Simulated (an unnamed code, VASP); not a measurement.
# CoPdO2 in VASP and in the unnamed code

INCAR

```
SYSTEM = CoPdO2
PREC = Accurate
ENCUT = 520
EDIFF = 1E-6
ISMEAR = 1
SIGMA = 0.0325
LREAL = .False.
LASPH = .True.
NELM = 150
ALGO = Normal
ISIF = 2
LWAVE = .False.
LCHARG = .False.
LNONCOLLINEAR = .True.
MAGMOM = 0.248 0.166 0.955 0.616 1.723 -2.377 0 0 0 0 0 0
LORBIT = 11
LMAXMIX = 4
LDAU = .True.
LDAUTYPE = 2
LDAUL = -1 2 -1
LDAUU = 0 5.44 0
LDAUJ = 0 0 0
LDAUPRINT = 1
GGA = PE
NBANDS = 45
```

Contents of KPOINTS:

```
Automatic mesh
0
Gamma
  7 7 7
  0 0 0
```

File POSCAR:

```
CoPdO2
1.0
    1.4339280000      2.4836330000      0.0000000000
   -1.4339280000      2.4836330000      0.0000000000
    0.0000000000     -1.6557560000      6.0078800000
Pd Co O
1 1 2
Direct
    0.0000000000      0.0000000000      0.0000000000
    0.5000000000      0.5000000000      0.5000000000
    0.1121500000      0.1121500000      0.3364500000
    0.8878500000      0.8878500000      0.6635500000
```

Input for the unnamed code:

```yaml
crystal:
  lattice:
    - [1.433928, 2.483633, 0.0]
    - [-1.433928, 2.483633, 0.0]
    - [0.0, -1.655756, 6.00788]
  atoms:
    - { symbol: Pd, position: [0.0, 0.0, 0.0], spin: 1, spin_axis: [0.24755, 0.16568, 0.9546] }
    - { symbol: Co, position: [0.5, 0.5, 0.5], spin: 3, spin_axis: [0.20549, 0.57431, -0.79243] }
    - { symbol: O, position: [0.11215, 0.11215, 0.33645] }
    - { symbol: O, position: [0.88785, 0.88785, 0.66355] }
kpoints:
  mp_grid: { grid: [7, 7, 7], shift: [0, 0, 0] }
magnetization:
  noncollinear: true
  spin_orbit: false
scf:
  occupations: { method: methfessel_paxton, width: 0.0325 }
  lower_state_search: "off"
  max_iter: 200
hamiltonian:
  pseudopotentials: { kind: paw }
  xc: pbe
  hubbard:
    projectors: all-electron-ortho-atomic
    sites: [{ species: Co, l: d, u_eff: 5.44 }]
basis:
  ecutwfc: 420
  fft_grid_basis: typed
output:
  forces: true
  stress: true
  eigenvalues: true
  bader: true
  populations: true
  elf: true
  write_potential: true
  volumetric_format: npy
  dos:
    e_range: [-12, 8]
    de: 0.05
    projected: { site_lists: { Co: [Co], O: [O], Pd: [Pd] } }
    method: { smearing: { sigma: 0.1, scheme: gaussian } }
  write_density: true
checkpoint:
  read: saved_state
```

Alike in both runs: task single point; functional PBE; k mesh 7 × 7 × 7; occupations methfessel-paxton of order 1, width 0.0325 eV; non-collinear spin; Hubbard terms Co d U = 5.44 eV.

|  | VASP | unnamed code |
| --- | --- | --- |
| version | VASP 6.6.1 | unnamed code |
| potentials or method | VASP PAW PBE potentials, release 64 (Pd, Co, O) | PAW plane waves |
| plane-wave cutoff (eV) | 520 | 420 |
| valence electrons in the cell | 31 | 47 |

VASP gave:

* pressure (GPa): 14.9
* traceless stress, the component that is largest in VASP (GPa): -4.00
* rms of the force components (eV/Å): 0.602
* net moment per atom (μB): 0.94
* size of the moment on the site where the two differ most (μB): 3.18

Estimate the unnamed code's values.

pressure (GPa): 16.6; traceless stress, the component that is largest in VASP (GPa): -8.20; rms of the force components (eV/Å): 0.877; net moment per atom (μB): 0.53; size of the moment on the site where the two differ most (μB): 2.19.

The net moments are unlike, so the other rows may belong to different states. Site moments also hang on the region over which each program counts them. The programs project onto different local orbitals, so the same U acts differently, and such runs can settle in different states. Atom by atom the forces differ by 0.279 eV/Å (rms over components). VASP's potentials hold 31 valence electrons a cell and the unnamed code's 47, so a difference there can come from the potentials and not from the codes. The unnamed code's warnings: filled band counts differ across k points.

The k mesh is coarse, so the values compare programs but aren't converged.

Run times:

|  | VASP | unnamed code |
| --- | --- | --- |
| wall time | not given | 161 s |
| run on | 1 core | 2 threads |
| processor | Intel Xeon Platinum 8259CL (Skylake/Cascade Lake) | Arm Neoverse V2 |
| launch command | `mpirun -np 1 vasp_ncl > vasp.out` | `dft run input.yaml --threads 2 --pin off --max-ram 5120MiB --backend cpu --events-out ev --progress --plain --runs-dir out` |

Each run was timed once on a host shared with other jobs, which can slow it. A time includes anything else that the run computed. The unnamed code was a development build.
